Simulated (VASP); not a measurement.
# Y in VASP: single point with PBE

Aim: the single point of Y with PBE.

Everything below comes from runs of VASP 6.6.1. Logs are shortened: lines on timing, memory, paths and dates and some standing lists are left out, and cuts for length are marked.

**1. The cell of the first run**

The cell holds a sublattice, 6 atoms: a = 7.291 Å, b = 9.134 Å, c = 9.161 Å, α = 108.14°, β = 96.95°, γ = 105.48°.

**2. Single point, PBE**

INCAR

```
  ALGO = Normal
  EDIFF = 1E-6
  ENCUT = 400
  GGA = PE
  GGA_COMPAT = False
  ISIF = 2
  ISMEAR = 0
  LASPH = True
  LCHARG = False
  LREAL = False
  LWAVE = False
  NBANDS = 42
  NELM = 120
  PREC = Accurate
  SIGMA = 0.1
```

KPOINTS

```
k-points
0
Gamma
  4 4 4
```

POSCAR

```
Y
1.0
    7.2909584876      0.0000000000      0.0000000000
   -2.4378223308      8.8029465998      0.0000000000
   -1.1083727964     -3.2669929282      8.4868991662
Y
6
Direct
    0.3666137500      0.1389575700      0.1819559100
    0.6333862500      0.8610424300      0.8180440900
    0.8731521900      0.9542305300      0.2511963800
    0.1268478100      0.0457694700      0.7488036200
    0.0288447200      0.6960200200      0.9038716200
    0.9711552800      0.3039799800      0.0961283800
```

Potentials or basis: VASP PAW PBE potentials, release 64 (Y_sv).

Launch:

```bash
$ cat potpaw_PBE.64/Y_sv/POTCAR > POTCAR
$ mpirun -np 1 vasp_std > vasp.out
```

OUTCAR:

```text
EDIFF = 1E-6
   ENCUT = 400
   GGA = PE
   ISIF = 2
   ISMEAR = 0
   LASPH = True
   LREAL = False
   NELM = 120
   PREC = Accurate

 ion  position               nearest neighbor table
   1  0.367  0.139  0.182-   6 3.70   3 3.76   4 3.87   5 3.96
   2  0.633  0.861  0.818-   5 3.70   4 3.76   3 3.87   6 3.96
   3  0.873  0.954  0.251-   1 3.76   6 3.82   5 3.82   2 3.87
   4  0.127  0.046  0.749-   2 3.76   5 3.82   6 3.82   1 3.87
   5  0.029  0.696  0.904-   2 3.70   4 3.82   3 3.82   1 3.96
   6  0.971  0.304  0.096-   1 3.70   3 3.82   4 3.82   2 3.96

  LATTYP: Found a triclinic cell.
 ALAT       =     7.2909584876
 B/A-ratio  =     1.5082507196
 C/A-ratio  =     1.3787081965
 COS(alpha) =     0.0112699316
 COS(beta)  =     0.4827980338
 COS(gamma) =     0.5622273621

  Lattice vectors:

 A1 = (  -7.2909584876,   0.0000000000,   0.0000000000)
 A2 = (  -6.1825856912,   3.2669929282,  -8.4868991662)
 A3 = (  -4.8531361568,  -8.8029465998,   0.0000000000)

Analysis of symmetry for initial positions (statically):
=====================================================================
 Subroutine PRICEL returns:
 Original cell was already a primitive cell.

 Routine SETGRP: Setting up the symmetry group for a
 triclinic supercell.

 Subroutine GETGRP returns: Found  2 space group operations
 (whereof  2 operations were pure point group operations)
 out of a pool of  2 trial point group operations.

The static configuration has the point symmetry S_2 .

Analysis of symmetry for dynamics (positions and initial velocities):
=====================================================================
 Subroutine PRICEL returns:
 Original cell was already a primitive cell.

 Routine SETGRP: Setting up the symmetry group for a
 triclinic supercell.

 Subroutine GETGRP returns: Found  2 space group operations
 (whereof  2 operations were pure point group operations)
 out of a pool of  2 trial point group operations.

The dynamic configuration has the point symmetry S_2 .

 Subroutine INISYM returns: Found  2 space group operations
 (whereof  2 operations are pure point group operations),
 and found     1 'primitive' translations

----------------------------------------------------------------------------------------

                                     Primitive cell

  volume of cell :     544.7055

  direct lattice vectors                    reciprocal lattice vectors
     7.290958488  0.000000000  0.000000000     0.137156178  0.037983008  0.032533719
    -2.437822331  8.802946600  0.000000000     0.000000000  0.113598326  0.043729155
    -1.108372796 -3.266992928  8.486899166     0.000000000  0.000000000  0.117828665

  length of vectors
     7.290958488  9.134267708  9.161287601     0.145989619  0.121724356  0.117828665

  position of ions in fractional coordinates (direct lattice)
     0.366613750  0.138957570  0.181955910
     0.633386250  0.861042430  0.818044090
     0.873152190  0.954230530  0.251196380
     0.126847810  0.045769470  0.748803620
     0.028844720  0.696020020  0.903871620
     0.971155280  0.303979980  0.096128380

  ion indices of the primitive-cell ions
   primitive index   ion index
                 1           1
                 2           2
                 3           3
                 4           4
                 5           5
                 6           6

----------------------------------------------------------------------------------------

 KPOINTS: k-points

Automatic generation of k-mesh.
 Grid dimensions read from file:
 generate k-points for:    4    4    4

 Generating k-lattice:

  Cartesian coordinates                     Fractional coordinates (reciprocal lattice)
     0.034289044  0.009495752  0.008133430     0.250000000  0.000000000  0.000000000
     0.000000000  0.028399582  0.010932289     0.000000000  0.250000000  0.000000000
     0.000000000  0.000000000  0.029457166     0.000000000  0.000000000  0.250000000

  Length of vectors
     0.036497405  0.030431089  0.029457166

  Shift w.r.t. Gamma in fractional coordinates (k-lattice)
     0.000000000  0.000000000  0.000000000

 Subroutine IBZKPT returns following result:
 ===========================================

 Found     36 irreducible k-points:

 Following reciprocal coordinates:
            Coordinates               Weight
  0.000000  0.000000  0.000000      1.000000
  0.250000  0.000000  0.000000      2.000000
  0.500000  0.000000  0.000000      1.000000
  0.000000  0.250000  0.000000      2.000000
  0.250000  0.250000  0.000000      2.000000
  0.500000  0.250000  0.000000      2.000000
[... 16 lines left out ...]
  0.000000 -0.250000  0.250000      2.000000
  0.250000 -0.250000  0.250000      2.000000
 [... further k-points ...]
   k-points           NKPTS =     36   k-points in BZ     NKDIM =     36   number of bands    NBANDS=     42
   number of dos      NEDOS =    301   number of ions     NIONS =      6
   total plane-waves  NPLWV = 172800
   dimension x,y,z NGX =    48 NGY =   60 NGZ =   60
   dimension x,y,z NGXF=    96 NGYF=  120 NGZF=  120
   ions per type =               6
   NGX,Y,Z   is equivalent  to a cutoff of  10.94, 10.92, 10.89 a.u.
   NGXF,Y,Z  is equivalent  to a cutoff of  21.89, 21.84, 21.78 a.u.
 SYSTEM =  unknown system
   PREC   = accura    normal or accurate (medium, high low for compatibility)
   ISTART =      0    job   : 0-new  1-cont  2-samecut
   ICHARG =      2    charge: 1-file 2-atom 10-const
   ISPIN  =      1    spin polarized calculation?
   LNONCOLLINEAR =      F non collinear calculations
   LSORBIT =      F    spin-orbit coupling
   LASPH  =      T    aspherical Exc in radial PAW
   ENCUT  =  400.0 eV  29.40 Ry    5.42 a.u.  11.89 14.90 14.94*2*pi/ulx,y,z
   NELM   =    120;   NELMIN=  2; NELMDL= -5     # of ELM steps
   EDIFF  = 0.1E-05   stopping-criterion for ELM
   LREAL  =      F    real-space projection
[... 7 lines left out ...]
   TEBEG  =    0.0;   TEEND  =   0.0 temperature during run
   PSTRESS=    0.0 pullay stress
   NELECT =      66.0000    total number of electrons
   NUPDOWN=      -1.0000    fix difference up-down
   EMIN   =  10.00;   EMAX   =-10.00  energy-range for DOS
   EFERMI =   0.00;   METHOD = LEGACY
   ISMEAR =     0;   SIGMA  =   0.10  broadening in eV -4-tet -1-fermi 0-gaus
   EFERMI_NEDOS =   21; number of points for ismear=-14 and -15
   IALGO  =     38    algorithm
   IMIX   =      4    mixing-type and parameters
     AMIX     =   0.40;   BMIX     =  1.00
     AMIX_MAG =   1.60;   BMIX_MAG =  1.00
  volume/ion in A,a.u.               =      90.78       612.64
  Fermi-wavevector in a.u.,A,eV,Ry     =   0.810094  1.530856  8.928861  0.656253
  Thomas-Fermi vector in A             =   1.919206
   LORBIT       =      0    0 simple, 1 ext, 2 COOP (PROOUT), +10 PAW based schemes
   GGA     = PE    functional components
   LHFCALC =     F    Hartree Fock is set to
   AEXX    =    0.0000 exact exchange contribution
   IVDW    =     0    specifies the selected vdW correction
   LEPSILON=     F    determine dielectric tensor
   LRPA    =     F    only Hartree local field effects (RPA)
 non-spin polarized calculation
 Gauss-broadening in eV      SIGMA  =   0.10
  energy-cutoff  :      400.00
  volume of cell :      544.71
 maximum number of plane-waves:      9926
   NGX = 23   NGY = 29   NGZ = 29

 number of electron      66.0000000 magnetization

 Free energy of the ion-electron system (eV)
  ---------------------------------------------------
  ext. energy  EPLUGINS =         0.00000000
  ---------------------------------------------------
  free energy    TOTEN  =       -27.67743515 eV

  energy without entropy =      -27.53613524  energy(sigma->0) =      -27.60678519

 E-fermi :  -0.4816     XC(G=0):  -5.7337

 val. band max:       -0.4853463976   @ k =  -0.2500   0.0000   0.2500
 cond. band min:      -0.4814381400   @ k =   0.5000   0.2500   0.5000
 fundamental gap:      0.0039082576
 Fermi energy:        -0.4815876171

 k-point     1 :       0.0000    0.0000    0.0000
  band No.  band energies     occupation
      1     -44.7347      2.00000
      2     -44.7321      2.00000
      3     -44.7233      2.00000
      4     -44.7224      2.00000
      5     -44.6738      2.00000
      6     -44.6736      2.00000
[... 34 lines left out ...]
     41       0.2225      0.00000
     42       0.3378      0.00000

 k-point     2 :       0.2500    0.0000    0.0000
  band No.  band energies     occupation
      1     -44.7347      2.00000
      2     -44.7321      2.00000
      3     -44.7233      2.00000
      4     -44.7223      2.00000
      5     -44.6740      2.00000
      6     -44.6734      2.00000
[... 34 lines left out ...]
     41       0.1993      0.00000
     42       0.3517      0.00000

 k-point     3 :       0.5000    0.0000    0.0000
  band No.  band energies     occupation
      1     -44.7347      2.00000
      2     -44.7321      2.00000
      3     -44.7233      2.00000
      4     -44.7223      2.00000
      5     -44.6742      2.00000
      6     -44.6733      2.00000
[... 34 lines left out ...]
     41       0.0819      0.00000
     42       0.1123      0.00000

 k-point     4 :       0.0000    0.2500    0.0000
  band No.  band energies     occupation
      1     -44.7347      2.00000
      2     -44.7321      2.00000
      3     -44.7236      2.00000
      4     -44.7221      2.00000
      5     -44.6738      2.00000
      6     -44.6736      2.00000
[... 844 lines left out ...]
     41       0.2205      0.00000
     42       0.3015      0.00000

 k-point    23 :       0.0000   -0.2500    0.2500
  band No.  band energies     occupation
      1     -44.7345      2.00000
      2     -44.7323      2.00000
      3     -44.7236      2.00000
      4     -44.7220      2.00000
      5     -44.6738      2.00000
      6     -44.6736      2.00000
[... 34 lines left out ...]
     41       0.1775      0.00000
     42       0.2931      0.00000

 k-point    24 :       0.2500   -0.2500    0.2500
  band No.  band energies     occupation
      1     -44.7345      2.00000
      2     -44.7323      2.00000
      3     -44.7236      2.00000
      4     -44.7220      2.00000
      5     -44.6740      2.00000
      6     -44.6734      2.00000
[... 34 lines left out ...]
     41       0.2007      0.00000
     42       0.2984      0.00000

 [... further k-points ...]

------------------------ aborting loop because EDIFF is reached ----------------------------------------

  FORCE on cell =-STRESS in cart. coord.  units (eV):
  Direction    XX          YY          ZZ          XY          YZ          ZX
  --------------------------------------------------------------------------------------
  -------------------------------------------------------------------------------------
  Total      -13.4816045    -11.8990968    -11.9370890      0.3772861      0.5552950      0.5121929
  in kB      -39.6543128    -34.9995809    -35.1113300      1.1097361      1.6333249      1.5065459
  external PRESSURE =     -36.5884079 kB  Pullay stress =       0.0000000 kB

 VOLUME and BASIS-vectors are now :
 -----------------------------------------------------------------------------
  energy-cutoff  :      400.00
  volume of cell :      544.71
      direct lattice vectors                 reciprocal lattice vectors
     7.290958488  0.000000000  0.000000000     0.137156178  0.037983008  0.032533719
    -2.437822331  8.802946600  0.000000000     0.000000000  0.113598326  0.043729155
    -1.108372796 -3.266992928  8.486899166     0.000000000  0.000000000  0.117828665

 POSITION                                       TOTAL-FORCE (eV/Angst)
 -----------------------------------------------------------------------------------
      2.13254      0.62879      1.54424        -0.212580     -0.448456     -0.935369
      1.61223      4.90717      6.94266         0.212580      0.448456      0.935369
      3.76145      7.57938      2.13188         0.165337      0.512675     -0.790858
     -0.01669     -2.04343      6.35502        -0.165337     -0.512675      0.790858
     -2.48829      3.17408      7.67107        -0.118114      0.898562      0.334346
      6.23306      2.36187      0.81583         0.118114     -0.898562     -0.334346
 -----------------------------------------------------------------------------------
    total drift:                               -0.000000      0.000000     -0.000000

  FREE ENERGIE OF THE ION-ELECTRON SYSTEM (eV)
  ---------------------------------------------------
  free  energy   TOTEN  =       -27.6774351491 eV

  energy  without entropy=      -27.5361352387  energy(sigma->0) =      -27.60678519
```

Run time: 16 min. Hardware: 1 thread of Intel Xeon 8259CL, shared host; peak memory 0.69 GiB.

What came out:

* Free energy: -27.6774 eV
* Pressure: -3.7 GPa
* Largest force: 1.059 eV/Å
* Band gap on the k mesh: zero (bands 33 and 34 overlap by 0.12 eV)

Forces in eV/Å, atoms in the order of the input:
```
Y   -0.213 -0.448 -0.935
Y    0.213  0.448  0.935
Y    0.165  0.513 -0.791
Y   -0.165 -0.513  0.791
Y   -0.118  0.899  0.334
Y    0.118 -0.899 -0.334
```

Stress tensor (GPa, compression positive):
```
-3.97  0.11  0.15
 0.11 -3.50  0.16
 0.15  0.16 -3.51
```
